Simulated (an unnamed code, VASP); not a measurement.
## Pt in VASP and in the unnamed code

Contents of INCAR:

```
SYSTEM = Pt
  ALGO = Fast
  EDIFF = 1E-6
  ENCUT = 520
  GGA = PS
  ISIF = 2
  ISMEAR = 0
  LASPH = .TRUE.
  LCHARG = .FALSE.
  LREAL = .FALSE.
  LWAVE = .FALSE.
  NBANDS = 39
  NELM = 80
  PREC = Accurate
  SIGMA = 0.15
```

The input KPOINTS:

```
k-points
0
G
  19 19 4
  0 0 0
```

The input POSCAR:

```
Pt
1.0
    1.9579000000     -1.9579000000      0.0000000000
    1.9579000000      0.0000000000     -1.9579000000
    8.9863005384      8.9863005384      8.9863005384
Pt
6
Direct
    0.6666666667      0.6666666667      0.0726108373
    0.0000000000      0.0000000000      0.7988644614
    0.3333333333      0.3333333333      0.2178615622
    0.6666666667      0.6666666667      0.5083630118
    0.0000000000      0.0000000000      0.3631122870
    0.3333333333      0.3333333333      0.6536137366
```

Input for the unnamed code:

```yaml
crystal:
  lattice:
    - [1.9579, -1.9579, 0.0]
    - [1.9579, 0.0, -1.9579]
    - [8.9863005384, 8.9863005384, 8.9863005384]
  atoms:
    - { symbol: Pt, position: [0.6666666667, 0.6666666667, 0.0726108373] }
    - { symbol: Pt, position: [0.0, 0.0, 0.7988644614] }
    - { symbol: Pt, position: [0.3333333333, 0.3333333333, 0.2178615622] }
    - { symbol: Pt, position: [0.6666666667, 0.6666666667, 0.5083630118] }
    - { symbol: Pt, position: [0.0, 0.0, 0.363112287] }
    - { symbol: Pt, position: [0.3333333333, 0.3333333333, 0.6536137366] }
basis:
  ecutwfc: 420
kpoints:
  mp_grid: { grid: [19, 19, 4] }
hamiltonian:
  xc: pbesol
scf:
  occupations: { method: gaussian, width: 0.15 }
output:
  forces: true
  stress: true
  eigenvalues: true
```

Alike in both runs: task single point; functional PBEsol; k mesh 19 × 19 × 4; occupations gaussian, width 0.15 eV; no spin polarisation.

|  | VASP | unnamed code |
| --- | --- | --- |
| version | VASP 6.6.1 | unnamed code |
| potentials or method | VASP PAW PBE potentials, release 64 (Pt) | scalar-relativistic, plane waves, PAW |
| plane-wave cutoff (eV) | 520 | 420 |
| valence electrons in the cell | 60 | 108 |

The unnamed code gave:

| Property | Result |
| --- | --- |
| gap on the k mesh at the Fermi level (eV) | none |
| pressure (GPa) | -4.8 |
| traceless stress, the component that is largest in VASP (GPa) | 1.86 |
| rms of the force components (eV/Å) | 0.119 |

Estimate VASP's values.

gap on the k mesh at the Fermi level (eV): none; pressure (GPa): -5.1; traceless stress, the component that is largest in VASP (GPa): 1.84; rms of the force components (eV/Å): 0.112.

VASP's potentials were made for PBE, not for PBEsol. Atom by atom the forces differ by 0.008 eV/Å (rms over components). A gap of «none» marks a metal or a gap that the smearing closes. The functional is the same, so the differences come from potentials, cutoffs and numerics. VASP's potentials hold 60 valence electrons a cell and the unnamed code's 108, so a difference there can come from the potentials and not from the codes.

Neither program's run includes spin-orbit coupling.

Cost of the runs:

- unnamed code: 14 s of wall time on 2 threads of an Intel Xeon 6975P-C (Granite Rapids), started by `dft run input.yaml --threads 2 --pin off --max-ram 5120MiB --backend cpu --events-out ev --progress --plain --runs-dir out`.

Each run was timed once on a host shared with other jobs, which can slow it. A time includes anything else that the run computed. The unnamed code was a development build. These times show the scale of the cost.
